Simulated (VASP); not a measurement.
# GaCuSe2 (P-4m2) in VASP: single point with HSE06

Aim: the single point of GaCuSe2 with HSE06.

Program: VASP 6.6.1. These are calculated values, not measurements. Logs are shortened: lines on timing, memory, paths and dates and some standing lists are left out, and cuts for length are marked.

## 1. The cell of the first run

The structure is tetragonal, space group P-4m2 (No. 115). Conventional cell: a = 3.931 Å, b = 3.931 Å, c = 5.642 Å, α = 90.00°, β = 90.00°, γ = 90.00°. Cu (site symmetry -4m2) has 4 Se at 2.40 Å within 3.2 Å. Within 3.2 Å of Se (site symmetry 2mm) lie 2 Cu at 2.40 Å and 2 Ga at 2.44 Å. Within 3.2 Å of Ga (site symmetry -4m2) lie 4 Se at 2.44 Å.

## 2. Single point, HSE06

The input, POSCAR:

```
GaCuSe2
1.0
    3.9307082772      0.0000000000      0.0000000000
    0.0000000000      3.9307082772      0.0000000000
    0.0000000000      0.0000000000      5.6421460618
Cu Se Ga
1 2 1
Direct
    0.0000000000      0.0000000000      0.0000000000
    0.0000000000      0.5000000000      0.2427767847
    0.5000000000      0.0000000000      0.7572232153
    0.5000000000      0.5000000000      0.5000000000
```

The input, INCAR.step1:

```
PREC = Accurate
ENCUT = 520
EDIFF = 1E-5
ISMEAR = -1
SIGMA = 0.02
LREAL = False
LASPH = True
NELM = 60
ALGO = Normal
ISIF = 2
LWAVE = True
LCHARG = False
NBANDS = 26
GGA = PE
```

The input, INCAR.step2:

```
PREC = Accurate
ENCUT = 520
EDIFF = 1E-6
ISMEAR = -1
SIGMA = 0.02
LREAL = False
LASPH = True
NELM = 60
ALGO = Normal
ISIF = 2
LWAVE = False
LCHARG = False
GGA = PE
LHFCALC = True
HFSCREEN = 0.2079
PRECFOCK = Normal
NBANDS = 26
ISTART = 1
```

The input, KPOINTS:

```
regular mesh
0
Gamma
  4 4 2
```

Potentials or basis: VASP PAW PBE potentials, release 64 (Cu, Se, Ga_d).

The run is started by

```console
> cat potpaw_PBE.64/Cu/POTCAR potpaw_PBE.64/Se/POTCAR potpaw_PBE.64/Ga_d/POTCAR > POTCAR
> cp INCAR.step1 INCAR
> mpirun -np 1 vasp_std > vasp.out
> cp INCAR.step2 INCAR
> mpirun -np 1 vasp_std > vasp.out
```

OUTCAR:

```text
PREC = Accurate
   ENCUT = 520
   EDIFF = 1E-6
   ISMEAR = -1
   LREAL = False
   LASPH = True
   NELM = 60
   ISIF = 2
   GGA = PE
   LHFCALC = True
   HFSCREEN = 0.2079
   PRECFOCK = Normal
   ISTART = 1

 ion  position               nearest neighbor table
   1  0.000  0.000  0.000-   2 2.40   3 2.40   2 2.40   3 2.40
   2  0.000  0.500  0.243-   1 2.40   1 2.40   4 2.44   4 2.44
   3  0.500  0.000  0.757-   1 2.40   1 2.40   4 2.44   4 2.44
   4  0.500  0.500  0.500-   2 2.44   3 2.44   3 2.44   2 2.44

  LATTYP: Found a simple tetragonal cell.
 ALAT       =     3.9307082772
 C/A-ratio  =     1.4354018828

  Lattice vectors:

 A1 = (   3.9307082772,   0.0000000000,   0.0000000000)
 A2 = (   0.0000000000,   3.9307082772,   0.0000000000)
 A3 = (   0.0000000000,   0.0000000000,   5.6421460618)

Analysis of symmetry for initial positions (statically):
=====================================================================
 Subroutine PRICEL returns:
 Original cell was already a primitive cell.

 Routine SETGRP: Setting up the symmetry group for a
 simple tetragonal supercell.

 Subroutine GETGRP returns: Found  8 space group operations
 (whereof  8 operations were pure point group operations)
 out of a pool of 16 trial point group operations.

The static configuration has the point symmetry D_2d.

Analysis of symmetry for dynamics (positions and initial velocities):
=====================================================================
 Subroutine PRICEL returns:
 Original cell was already a primitive cell.

 Routine SETGRP: Setting up the symmetry group for a
 simple tetragonal supercell.

 Subroutine GETGRP returns: Found  8 space group operations
 (whereof  8 operations were pure point group operations)
 out of a pool of 16 trial point group operations.

The dynamic configuration has the point symmetry D_2d.

 Subroutine INISYM returns: Found  8 space group operations
 (whereof  8 operations are pure point group operations),
 and found     1 'primitive' translations

----------------------------------------------------------------------------------------

                                     Primitive cell

  volume of cell :      87.1738

  direct lattice vectors                    reciprocal lattice vectors
     3.930708277  0.000000000  0.000000000     0.254407076  0.000000000  0.000000000
     0.000000000  3.930708277  0.000000000     0.000000000  0.254407076  0.000000000
     0.000000000  0.000000000  5.642146062     0.000000000  0.000000000  0.177237524

  length of vectors
     3.930708277  3.930708277  5.642146062     0.254407076  0.254407076  0.177237524

  position of ions in fractional coordinates (direct lattice)
     0.000000000  0.000000000  0.000000000
     0.000000000  0.500000000  0.242776785
     0.500000000  0.000000000  0.757223215
     0.500000000  0.500000000  0.500000000

  ion indices of the primitive-cell ions
   primitive index   ion index
                 1           1
                 2           2
                 3           3
                 4           4

----------------------------------------------------------------------------------------

 KPOINTS: regular mesh

Automatic generation of k-mesh.
 Grid dimensions read from file:
 generate k-points for:    4    4    2

 Generating k-lattice:

  Cartesian coordinates                     Fractional coordinates (reciprocal lattice)
     0.063601769  0.000000000  0.000000000     0.250000000  0.000000000  0.000000000
     0.000000000  0.063601769  0.000000000     0.000000000  0.250000000  0.000000000
     0.000000000  0.000000000  0.088618762     0.000000000  0.000000000  0.500000000

  Length of vectors
     0.063601769  0.063601769  0.088618762

  Shift w.r.t. Gamma in fractional coordinates (k-lattice)
     0.000000000  0.000000000  0.000000000

 Subroutine IBZKPT returns following result:
 ===========================================

 Found     12 irreducible k-points:

 Following reciprocal coordinates:
            Coordinates               Weight
  0.000000  0.000000  0.000000      1.000000
  0.250000  0.000000  0.000000      4.000000
  0.500000  0.000000  0.000000      2.000000
  0.250000  0.250000  0.000000      4.000000
  0.500000  0.250000  0.000000      4.000000
  0.500000  0.500000  0.000000      1.000000
  0.000000  0.000000  0.500000      1.000000
  0.250000  0.000000  0.500000      4.000000
  0.500000  0.000000  0.500000      2.000000
  0.250000  0.250000  0.500000      4.000000
  0.500000  0.250000  0.500000      4.000000
  0.500000  0.500000  0.500000      1.000000
   k-points           NKPTS =     12   k-points in BZ     NKDIM =     32   number of bands    NBANDS=     26
   number of dos      NEDOS =    301   number of ions     NIONS =      4
   total plane-waves  NPLWV =  37800
   dimension x,y,z NGX =    30 NGY =   30 NGZ =   42
   dimension x,y,z NGXF=    60 NGYF=   60 NGZF=   84
   ions per type =               1   2   1
   NGX,Y,Z   is equivalent  to a cutoff of  12.69, 12.69, 12.38 a.u.
   NGXF,Y,Z  is equivalent  to a cutoff of  25.38, 25.38, 24.75 a.u.
 SYSTEM =  unknown system
   PREC   = accura    normal or accurate (medium, high low for compatibility)
   ISTART =      1    job   : 0-new  1-cont  2-samecut
   ICHARG =      0    charge: 1-file 2-atom 10-const
   ISPIN  =      1    spin polarized calculation?
   LNONCOLLINEAR =      F non collinear calculations
   LSORBIT =      F    spin-orbit coupling
   LASPH  =      T    aspherical Exc in radial PAW
   ENCUT  =  520.0 eV  38.22 Ry    6.18 a.u.   7.31  7.31 10.49*2*pi/ulx,y,z
   NELM   =     60;   NELMIN=  2; NELMDL=  0     # of ELM steps
   EDIFF  = 0.1E-05   stopping-criterion for ELM
   LREAL  =      F    real-space projection
   EDIFFG = 0.1E-04   stopping-criterion for IOM
   NSW    =      0    number of steps for IOM
   IBRION =     -1    ionic relax: 0-MD 1-quasi-New 2-CG
   NFREE  =      0    steps in history (QN), initial steepest desc. (CG)
   ISIF   =      2    stress and relaxation
   ISYM   =      3    0-nonsym 1-usesym 2-fastsym
   POTIM  = 0.5000    time-step for ionic-motion
   TEBEG  =    0.0;   TEEND  =   0.0 temperature during run
   PSTRESS=    0.0 pullay stress
   NELECT =      36.0000    total number of electrons
   NUPDOWN=      -1.0000    fix difference up-down
   EMIN   =  10.00;   EMAX   =-10.00  energy-range for DOS
   EFERMI =   0.00;   METHOD = LEGACY
   ISMEAR =    -1;   SIGMA  =   0.02  broadening in eV -4-tet -1-fermi 0-gaus
   EFERMI_NEDOS =   21; number of points for ismear=-14 and -15
   IALGO  =     38    algorithm
   IMIX   =      1    mixing-type and parameters
     AMIX     =   0.40;   BMIX     =  1.00
     AMIX_MAG =   1.60;   BMIX_MAG =  1.00
  volume/ion in A,a.u.               =      21.79       147.07
  Fermi-wavevector in a.u.,A,eV,Ry     =   1.219122  2.303806 20.221759  1.486257
  Thomas-Fermi vector in A             =   2.354385
   LORBIT       =      0    0 simple, 1 ext, 2 COOP (PROOUT), +10 PAW based schemes
   GGA     = PE    functional components
   LHFCALC =     T    Hartree Fock is set to
   PRECFOCK=normal    Normal, Fast or Accurate (Low or Medium for compatibility)
   ENCUT4O =  -1.0   cutoff for four orbital integrals eV
   NKREDX  =     1    reduce k-point grid by
   NKREDY  =     1    reduce k-point grid by
   NKREDZ  =     1    reduce k-point grid by
   AEXX    =    0.2500 exact exchange contribution
   HFSCREEN=    0.2079 screening length (either q_TF or 0.3 A-1)
   HFSCREENC=   0.2079 screening length for correlation (either q_TF or 0.3 A-1)
   ENCUTFOCK=  -1.0 apply spherical cutoff to Coloumb kernel
   IVDW    =     0    specifies the selected vdW correction
   LEPSILON=     F    determine dielectric tensor
   LRPA    =     F    only Hartree local field effects (RPA)
 non-spin polarized calculation
  energy-cutoff  :      520.00
  volume of cell :       87.17
 maximum number of plane-waves:      2380
 NGX is ok and might be reduce to    30

 number of electron      36.0000015 magnetization

 Free energy of the ion-electron system (eV)
  ---------------------------------------------------
  ext. energy  EPLUGINS =         0.00000000
  ---------------------------------------------------
  free energy    TOTEN  =       -18.28809934 eV

  energy without entropy =      -18.28809934  energy(sigma->0) =      -18.28809934

 E-fermi :   3.8331     XC(G=0):  -7.9714

 val. band max:        3.3683572262   @ k =   0.0000   0.0000   0.0000
 cond. band min:       4.3363425727   @ k =   0.0000   0.0000   0.0000
 fundamental gap:      0.9679853465
 Fermi energy:         3.8331361304

 k-point     1 :       0.0000    0.0000    0.0000
  band No.  band energies     occupation
      1     -14.6690      2.00000
      2     -14.5866      2.00000
      3     -14.5866      2.00000
      4     -14.5364      2.00000
      5     -14.4932      2.00000
      6     -12.3437      2.00000
[... 18 lines left out ...]
     25      13.4070      0.00000
     26      14.9995      0.00000

 k-point     2 :       0.2500    0.0000    0.0000
  band No.  band energies     occupation
      1     -14.6689      2.00000
      2     -14.6067      2.00000
      3     -14.5858      2.00000
      4     -14.5320      2.00000
      5     -14.4977      2.00000
      6     -11.9646      2.00000
[... 18 lines left out ...]
     25      12.9474      0.00000
     26      13.2002      0.00000

 k-point     3 :       0.5000    0.0000    0.0000
  band No.  band energies     occupation
      1     -14.6801      2.00000
      2     -14.6134      2.00000
      3     -14.5848      2.00000
      4     -14.5271      2.00000
      5     -14.5022      2.00000
      6     -11.3131      2.00000
[... 224 lines left out ...]
 k-point    11 :       0.5000    0.2500    0.5000
  band No.  band energies     occupation
      1     -14.6789      2.00000
      2     -14.6482      2.00000
      3     -14.5579      2.00000
      4     -14.5239      2.00000
      5     -14.5080      2.00000
      6     -10.9880      2.00000
[... 18 lines left out ...]
     25      11.7905      0.00000
     26      13.2217      0.00000

 k-point    12 :       0.5000    0.5000    0.5000
  band No.  band energies     occupation
      1     -14.6747      2.00000
      2     -14.6747      2.00000
      3     -14.5380      2.00000
      4     -14.5216      2.00000
      5     -14.5138      2.00000
      6     -10.6479      2.00000
[... 18 lines left out ...]
     25      11.2519      0.00000
     26      11.3731      0.00000

------------------------ aborting loop because EDIFF is reached ----------------------------------------

  FORCE on cell =-STRESS in cart. coord.  units (eV):
  Direction    XX          YY          ZZ          XY          YZ          ZX
  --------------------------------------------------------------------------------------
  -------------------------------------------------------------------------------------
  Total        0.5384388      0.5384388      0.2895209      0.0000000      0.0000000      0.0000000
  in kB        9.8960302      9.8960302      5.3211377      0.0000000      0.0000000      0.0000000
  external PRESSURE =       8.3710660 kB  Pullay stress =       0.0000000 kB

 VOLUME and BASIS-vectors are now :
 -----------------------------------------------------------------------------
  energy-cutoff  :      520.00
  volume of cell :       87.17
      direct lattice vectors                 reciprocal lattice vectors
     3.930708277  0.000000000  0.000000000     0.254407076  0.000000000  0.000000000
     0.000000000  3.930708277  0.000000000     0.000000000  0.254407076  0.000000000
     0.000000000  0.000000000  5.642146062     0.000000000  0.000000000  0.177237524

 POSITION                                       TOTAL-FORCE (eV/Angst)
 -----------------------------------------------------------------------------------
      0.00000      0.00000      0.00000        -0.000000      0.000000      0.000000
      0.00000      1.96535      1.36978         0.000000     -0.000000      0.281902
      1.96535      0.00000      4.27236        -0.000000      0.000000     -0.281902
      1.96535      1.96535      2.82107        -0.000000      0.000000      0.000000
 -----------------------------------------------------------------------------------
    total drift:                               -0.000005     -0.000005      0.000004

  FREE ENERGIE OF THE ION-ELECTRON SYSTEM (eV)
  ---------------------------------------------------
  free  energy   TOTEN  =       -18.2880993369 eV

  energy  without entropy=      -18.2880993369  energy(sigma->0) =      -18.28809934
```

Wall time 33 min (1 thread of Intel Xeon 8481C, shared host); peak memory 0.34 GiB.

Results:

```
Free energy            : -18.2881 eV
Pressure               : 0.8 GPa
Largest force          : 0.282 eV/Å
Band gap on the k mesh : 0.97 eV
```

Forces on the atoms (eV/Å):
```
Cu   0.000  0.000  0.000
Se   0.000  0.000  0.282
Se   0.000  0.000 -0.282
Ga   0.000  0.000  0.000
```

Caveat: the k points lie up to 0.56 Å⁻¹ apart; the PAW data sets were made with another functional, which shifts forces and pressure a little.
